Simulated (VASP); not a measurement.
# Ge2Sb2Te5 (P-3m1) in VASP: further runs

Aim: see how the results for Ge2Sb2Te5 move with the level of theory and the settings. Levels: PBEsol+D4, PBE, BLYP. Tasks: relaxation of cell and atoms, single point.

Everything below comes from runs of VASP 6.6.1. Logs are shortened: lines on timing, memory, paths and dates and some standing lists are left out, and cuts for length are marked.

## (1) The cell of the first run

Symmetry: P-3m1, No. 164, trigonal system. The conventional cell has a = 4.294 Å, b = 4.294 Å, c = 17.101 Å, α = 90.00°, β = 90.00°, γ = 120.00°. Within 4.0 Å of Te (site symmetry 3m) lie 3 Sb at 3.01 Å and 3 Te at 3.70 Å. Within 3.9 Å of Te (site symmetry 3m) lie 3 Ge at 3.00 Å and 3 Sb at 3.20 Å. Te (site symmetry -3m) has 6 Ge at 3.04 Å within 4.0 Å. Sb (site symmetry 3m) has 6 Te at 3.01 to 3.20 Å within 4.0 Å. Within 3.9 Å of Ge (site symmetry 3m) lie 6 Te at 3.00 to 3.04 Å.

## (2) Relaxation of cell and atoms, PBEsol+D4

File INCAR:

```
  ALGO = Normal
  EDIFF = 1E-6
  EDIFFG = -0.01
  ENCUT = 600
  GGA = PS
  IBRION = 2
  ISIF = 3
  ISMEAR = -1
  IVDW = 13
  LASPH = True
  LCHARG = False
  LREAL = False
  LWAVE = False
  NELM = 100
  NSW = 60
  PREC = Accurate
  SIGMA = 0.05
```

File KPOINTS:

```
k-points
0
Gamma
  7 7 2
```

File POSCAR:

```
Ge2Sb2Te5
1.0
    4.2940644248      0.0000000000      0.0000000000
   -2.1470322124      3.7187688774      0.0000000000
    0.0000000000      0.0000000000     17.1013460000
Te Sb Ge
5 2 2
Direct
    0.6666666667      0.3333333333      0.4198920000
    0.3333333333      0.6666666667      0.5801080000
    0.3333333333      0.6666666667      0.2015420000
    0.6666666667      0.3333333333      0.7984580000
    0.0000000000      0.0000000000      0.0000000000
    0.0000000000      0.0000000000      0.3200680000
    0.0000000000      0.0000000000      0.6799320000
    0.6666666667      0.3333333333      0.1028950000
    0.3333333333      0.6666666667      0.8971050000
```

Potentials or basis: VASP PAW PBE potentials, release 64 (Te, Sb, Ge_d).

Command:

```
$ cat potpaw_PBE.64/Te/POTCAR potpaw_PBE.64/Sb/POTCAR potpaw_PBE.64/Ge_d/POTCAR > POTCAR
$ mpirun -np 1 vasp_std > vasp.out
```

OUTCAR:

```text
EDIFF = 1E-6
   EDIFFG = -0.01
   ENCUT = 600
   GGA = PS
   IBRION = 2
   ISIF = 3
   ISMEAR = -1
   IVDW = 13
   LASPH = True
   LREAL = False
   NELM = 100
   NSW = 60
   PREC = Accurate

 ion  position               nearest neighbor table
   1  0.667  0.333  0.420-   6 3.01   6 3.01   6 3.01
   2  0.333  0.667  0.580-   7 3.01   7 3.01   7 3.01
   3  0.333  0.667  0.202-   8 3.00   8 3.00   8 3.00   6 3.20   6 3.20   6 3.20
   4  0.667  0.333  0.798-   9 3.00   9 3.00   9 3.00   7 3.20   7 3.20   7 3.20
   5  0.000  0.000  0.000-   8 3.04   9 3.04   8 3.04   9 3.04   8 3.04   9 3.04
   6  0.000  0.000  0.320-   1 3.01   1 3.01   1 3.01   3 3.20   3 3.20   3 3.20
   7  0.000  0.000  0.680-   2 3.01   2 3.01   2 3.01   4 3.20   4 3.20   4 3.20
   8  0.667  0.333  0.103-   3 3.00   3 3.00   3 3.00   5 3.04   5 3.04   5 3.04
   9  0.333  0.667  0.897-   4 3.00   4 3.00   4 3.00   5 3.04   5 3.04   5 3.04

  LATTYP: Found a hexagonal cell.
 ALAT       =     4.2940644248
 C/A-ratio  =     3.9825545936

  Lattice vectors:

 A1 = (   4.2940644248,   0.0000000000,   0.0000000000)
 A2 = (  -2.1470322124,   3.7187688774,   0.0000000000)
 A3 = (   0.0000000000,   0.0000000000,  17.1013460000)

Analysis of symmetry for initial positions (statically):
=====================================================================
 Subroutine PRICEL returns:
 Original cell was already a primitive cell.

 Routine SETGRP: Setting up the symmetry group for a
 hexagonal supercell.

 Subroutine GETGRP returns: Found 12 space group operations
 (whereof 12 operations were pure point group operations)
 out of a pool of 24 trial point group operations.

The static configuration has the point symmetry D_3d.

Analysis of symmetry for dynamics (positions and initial velocities):
=====================================================================
 Subroutine PRICEL returns:
 Original cell was already a primitive cell.

 Routine SETGRP: Setting up the symmetry group for a
 hexagonal supercell.

 Subroutine GETGRP returns: Found 12 space group operations
 (whereof 12 operations were pure point group operations)
 out of a pool of 24 trial point group operations.

The dynamic configuration has the point symmetry D_3d.

 Subroutine INISYM returns: Found 12 space group operations
 (whereof 12 operations are pure point group operations),
 and found     1 'primitive' translations

----------------------------------------------------------------------------------------

                                     Primitive cell

  volume of cell :     273.0851

  direct lattice vectors                    reciprocal lattice vectors
     4.294064425  0.000000000  0.000000000     0.232879599  0.134453099  0.000000000
[... 85 lines left out ...]
   ISPIN  =      1    spin polarized calculation?
   LNONCOLLINEAR =      F non collinear calculations
   LSORBIT =      F    spin-orbit coupling
   LASPH  =      T    aspherical Exc in radial PAW
   ENCUT  =  600.0 eV  44.10 Ry    6.64 a.u.   8.58  8.58 34.16*2*pi/ulx,y,z
   NELM   =    100;   NELMIN=  2; NELMDL= -5     # of ELM steps
   EDIFF  = 0.1E-05   stopping-criterion for ELM
   LREAL  =      F    real-space projection
   EDIFFG = -.1E-01   stopping-criterion for IOM
   NSW    =     60    number of steps for IOM
   IBRION =      2    ionic relax: 0-MD 1-quasi-New 2-CG
   NFREE  =      1    steps in history (QN), initial steepest desc. (CG)
   ISIF   =      3    stress and relaxation
   ISYM   =      2    0-nonsym 1-usesym 2-fastsym
   POTIM  = 0.5000    time-step for ionic-motion
   TEBEG  =    0.0;   TEEND  =   0.0 temperature during run
   PSTRESS=    0.0 pullay stress
   NELECT =      68.0000    total number of electrons
   NUPDOWN=      -1.0000    fix difference up-down
   EMIN   =  10.00;   EMAX   =-10.00  energy-range for DOS
   EFERMI =   0.00;   METHOD = LEGACY
   ISMEAR =    -1;   SIGMA  =   0.05  broadening in eV -4-tet -1-fermi 0-gaus
   EFERMI_NEDOS =   21; number of points for ismear=-14 and -15
   IALGO  =     38    algorithm
   IMIX   =      4    mixing-type and parameters
     AMIX     =   0.40;   BMIX     =  1.00
     AMIX_MAG =   1.60;   BMIX_MAG =  1.00
  volume/ion in A,a.u.               =      30.34       204.76
  Fermi-wavevector in a.u.,A,eV,Ry     =   1.029940  1.946304 14.432730  1.060776
  Thomas-Fermi vector in A             =   2.164013
   LORBIT       =      0    0 simple, 1 ext, 2 COOP (PROOUT), +10 PAW based schemes
   GGA     = PS    functional components
   LHFCALC =     F    Hartree Fock is set to
   AEXX    =    0.0000 exact exchange contribution
   IVDW    =    13    specifies the selected vdW correction
   LEPSILON=     F    determine dielectric tensor
   LRPA    =     F    only Hartree local field effects (RPA)
 conjugate gradient relaxation of ions
 non-spin polarized calculation
  energy-cutoff  :      600.00
  volume of cell :      273.09
 maximum number of plane-waves:      9146
 NGX is ok and might be reduce to    36

--------------------------------------- Ionic step        1  -------------------------------------------

 number of electron      68.0000023 magnetization

 Free energy of the ion-electron system (eV)
  ---------------------------------------------------
  ext. energy  EPLUGINS =         0.00000000
  ---------------------------------------------------
  free energy    TOTEN  =       -37.50796064 eV

  energy without entropy =      -37.50662434  energy(sigma->0) =      -37.50729249

------------------------ aborting loop because EDIFF is reached ----------------------------------------

  DFT-D4 for vdW energy calculation

  Edisp (eV):   -2.33636
[... 126 lines left out ...]
  FREE ENERGIE OF THE ION-ELECTRON SYSTEM (eV)
  ---------------------------------------------------
  free  energy   TOTEN  =       -40.0422336934 eV

  energy  without entropy=      -40.0392950809  energy(sigma->0) =      -40.04076439

[... ionic steps 4 to 18 ...]

--------------------------------------- Ionic step       19  -------------------------------------------

 number of electron      67.9999985 magnetization

------------------------ aborting loop because EDIFF is reached ----------------------------------------
[... 89 lines left out ...]
--------------------------------------- Ionic step       21  -------------------------------------------

 number of electron      67.9999986 magnetization

 Free energy of the ion-electron system (eV)
  ---------------------------------------------------
  ext. energy  EPLUGINS =         0.00000000
  ---------------------------------------------------
  free energy    TOTEN  =       -37.57131887 eV

  energy without entropy =      -37.56753760  energy(sigma->0) =      -37.56942824

 E-fermi :   7.1516     XC(G=0):  -9.9195

 val. band max:        6.9879540515   @ k =   0.0000   0.0000   0.5000
 cond. band min:       7.1803583602   @ k =   0.0000   0.0000   0.0000
 fundamental gap:      0.1924043086
 Fermi energy:         7.1516454545

 k-point     1 :       0.0000    0.0000    0.0000
  band No.  band energies     occupation
      1     -17.8403      2.00000
      2     -17.8403      2.00000
      3     -17.8391      2.00000
      4     -17.8391      2.00000
      5     -17.8315      2.00000
      6     -17.8313      2.00000
[... 717 lines left out ...]
  FREE ENERGIE OF THE ION-ELECTRON SYSTEM (eV)
  ---------------------------------------------------
  free  energy   TOTEN  =       -40.0746451947 eV

  energy  without entropy=      -40.0708639240  energy(sigma->0) =      -40.07275456

 reached required accuracy - stopping structural energy minimisation
```

OSZICAR:

```text
N       E                     dE             d eps       ncg     rms          rms(c)
DAV:   1     0.641415391214E+03    0.64142E+03   -0.29829E+04  1560   0.248E+03
DAV:   2     0.684428899051E+02   -0.57297E+03   -0.55875E+03  1352   0.658E+02
DAV:   3    -0.306463511768E+02   -0.99089E+02   -0.96322E+02  1536   0.169E+02
DAV:   4    -0.374857793358E+02   -0.68394E+01   -0.67003E+01  1568   0.513E+01
[... 193 lines left out ...]
DAV:   1    -0.375713522093E+02    0.63992E-03   -0.12861E-03  1800   0.273E-01    0.409E-02
DAV:   2    -0.375713281350E+02    0.24074E-04   -0.64650E-05  1744   0.814E-02    0.217E-02
DAV:   3    -0.375713210299E+02    0.71052E-05   -0.10540E-05  1624   0.276E-02    0.102E-02
DAV:   4    -0.375713188786E+02    0.21513E-05   -0.41172E-06  1224   0.141E-02    0.362E-03
DAV:   5    -0.375713188712E+02    0.73205E-08   -0.22637E-06  1056   0.103E-02
  21 F= -.40074645E+02 E0= -.40072755E+02  d E =-.147716E-04
```

Run time: 33 min. Hardware: 1 thread of Intel Xeon 6975P-C (Granite Rapids), shared host; peak memory 0.62 GiB.

What came out:

```yaml
Free_energy: -40.0746 eV
Relaxed_volume: 28.10 Å³/atom
Relaxed_cell: a = 4.189 Å, b = 4.189 Å, c = 16.639 Å, α = 90.00°, β = 90.00°, γ = 120.00°
Space_group_after_relaxing_to_0.1_Å: P-3m1 (No. 164)
Energy_gained_by_relaxing: 25.6 meV/atom
Ionic_steps: 21
Pressure_after_relaxing: 0.0 GPa
Largest_force_after_relaxing: 0.004 eV/Å
Band_gap_on_the_k_mesh: zero (filled and empty bands touch)
Dispersion_energy_per_atom: -0.278 eV
```

Forces in eV/Å, atoms in the order of the input:
```
Te   0.000  0.000  0.002
Te   0.000  0.000 -0.002
Te   0.000  0.000  0.002
Te   0.000  0.000 -0.002
Te   0.000  0.000  0.000
Sb   0.000  0.000 -0.004
Sb   0.000  0.000  0.004
Ge   0.000  0.000  0.001
Ge   0.000  0.000 -0.001
```

The path:
| step | energy change (eV) | largest force (eV/Å) | pressure (GPa) | volume (Å³) |
| --- | --- | --- | --- | --- |
| 1 | 0.0000 | 0.1025 | -3.14 | 273.09 |
| 2 | -0.1781 | 0.5301 | 1.25 | 250.23 |
| 3 | -0.1979 | 0.3786 | 0.06 | 255.10 |
| 4 | -0.1979 | 0.3678 | -0.02 | 255.45 |
| 5 | -0.2151 | 0.2137 | 0.02 | 254.35 |
| 6 | -0.2216 | 0.1476 | 0.07 | 253.25 |
| 7 | -0.2217 | 0.1498 | 0.09 | 253.14 |
| 8 | -0.2259 | 0.0951 | -0.18 | 253.60 |
| 9 | -0.2277 | 0.0629 | -0.29 | 253.98 |
| 10 | -0.2270 | 0.0674 | -0.61 | 254.74 |
| 11 | -0.2281 | 0.0532 | -0.22 | 254.21 |
| 12 | -0.2298 | 0.0424 | 0.13 | 252.37 |
| 13 | -0.2301 | 0.0278 | 0.04 | 252.78 |
| 14 | -0.2301 | 0.0295 | 0.00 | 252.87 |
| 15 | -0.2301 | 0.0278 | 0.04 | 252.83 |
| 16 | -0.2303 | 0.0145 | 0.02 | 252.80 |
| 17 | -0.2303 | 0.0124 | 0.02 | 252.79 |
| 18 | -0.2303 | 0.0121 | 0.01 | 252.77 |
| 19 | -0.2303 | 0.0119 | 0.02 | 252.79 |
| 20 | -0.2303 | 0.0042 | -0.06 | 252.95 |
| 21 | -0.2303 | 0.0040 | 0.00 | 252.88 |

Final structure:
```yaml
crystal:
  lattice:
    - [4.18910, 0.00000, 0.00000]
    - [-2.09455, 3.62787, 0.00000]
    - [0.00000, 0.00000, 16.63938]
  atoms:
    - { symbol: Te, position: [0.66667, 0.33333, 0.42288] }
    - { symbol: Te, position: [0.33333, 0.66667, 0.57712] }
    - { symbol: Te, position: [0.33333, 0.66667, 0.19927] }
    - { symbol: Te, position: [0.66667, 0.33333, 0.80073] }
    - { symbol: Te, position: [0.00000, 0.00000, 0.00000] }
    - { symbol: Sb, position: [0.00000, 0.00000, 0.31882] }
    - { symbol: Sb, position: [0.00000, 0.00000, 0.68118] }
    - { symbol: Ge, position: [0.66667, 0.33333, 0.10073] }
    - { symbol: Ge, position: [0.33333, 0.66667, 0.89927] }
```

Caveat: the PAW data sets were made with another functional, which shifts forces and pressure a little; spin-orbit coupling is left out, which moves the levels of the heavy elements.

(Part 1 of 2 ends here.)

The gap in the log of VASP goes by the Fermi energy; the results here count the filled bands.